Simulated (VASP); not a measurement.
Write the native input for VASP 6.6.1 that does the following.

```yaml
Task: relaxation of cell and atoms
Functional: PBE
Potentials_or_basis: VASP PAW PBE potentials, release 64 (Bi_d, H)
Cutoff: 600 eV
k_mesh: 8 × 8 × 4
Occupations: gaussian, width 0.1 eV
Spin: no spin polarisation
Dipole_correction: no
Further_INCAR_settings: ALGO = Fast; EDIFF = 1e-06; IBRION = 2; EDIFFG = -0.01; NSW = 100; ISIF = 3
```

The structure of Bi3H8 lies in POSCAR:

```
Bi3H8
1.0
    4.9961032775      0.0000000000      0.0000000000
    0.0000000000      4.9961032775      0.0000000000
    0.0000000000      0.0000000000     10.1322510299
Bi H
3 8
Direct
    0.5000000000      0.0000000000      0.4879195869
    0.0000000000      0.5000000000      0.4879195869
    0.0000000000      0.0000000000      0.6791204103
    0.6971757184      0.1974213096      0.0647863045
    0.3028242816      0.8025786904      0.0647863045
    0.8025786904      0.6971757184      0.0647863045
    0.1974213096      0.3028242816      0.0647863045
    0.6971757184      0.8025786904      0.0647863045
    0.3028242816      0.1974213096      0.0647863045
    0.8025786904      0.3028242816      0.0647863045
    0.1974213096      0.6971757184      0.0647863045
```

The cell was generated, and may not be a known phase.

The input as run:

INCAR

```
SYSTEM = Bi3H8
ALGO = Fast
EDIFF = 1E-6
EDIFFG = -0.01
ENCUT = 600
GGA = PE
IBRION = 2
ISIF = 3
ISMEAR = 0
LASPH = .TRUE.
LCHARG = .FALSE.
LREAL = .FALSE.
LWAVE = .FALSE.
NELM = 100
NSW = 100
PREC = Accurate
SIGMA = 0.1
```

KPOINTS

```
k-points
0
G
  8 8 4
  0 0 0
```

Potentials or basis: VASP PAW PBE potentials, release 64 (Bi_d, H).

Command:

```sh
$ cat potpaw_PBE.64/Bi_d/POTCAR potpaw_PBE.64/H/POTCAR > POTCAR
$ mpirun -np 1 vasp_std > vasp.out
```

Results of the run:

```yaml
Relaxed_volume: 22.97 Å³/atom
Relaxed_cell: a = 4.994 Å, b = 4.994 Å, c = 10.133 Å, α = 90.00°, β = 90.00°, γ = 90.00°
Space_group_after_relaxing_to_0.1_Å: P4mm (No. 99)
Energy_gained_by_relaxing: 0.0 meV/atom
Ionic_steps: 4
Pressure_after_relaxing: 0.0 GPa
Largest_force_after_relaxing: 0.007 eV/Å
Band_gap_on_the_k_mesh: zero (an odd number of electrons rules out a gap without spin polarisation)
```

Caveat: spin-orbit coupling is left out, which moves the levels of the heavy elements; an odd number of electrons without spin polarisation forces a metal; a magnetic or distorted state may lie lower.

It took 24 min on 1 thread of Oxide Virtual Turin-like Processor (shared host), peak memory 0.56 GiB.
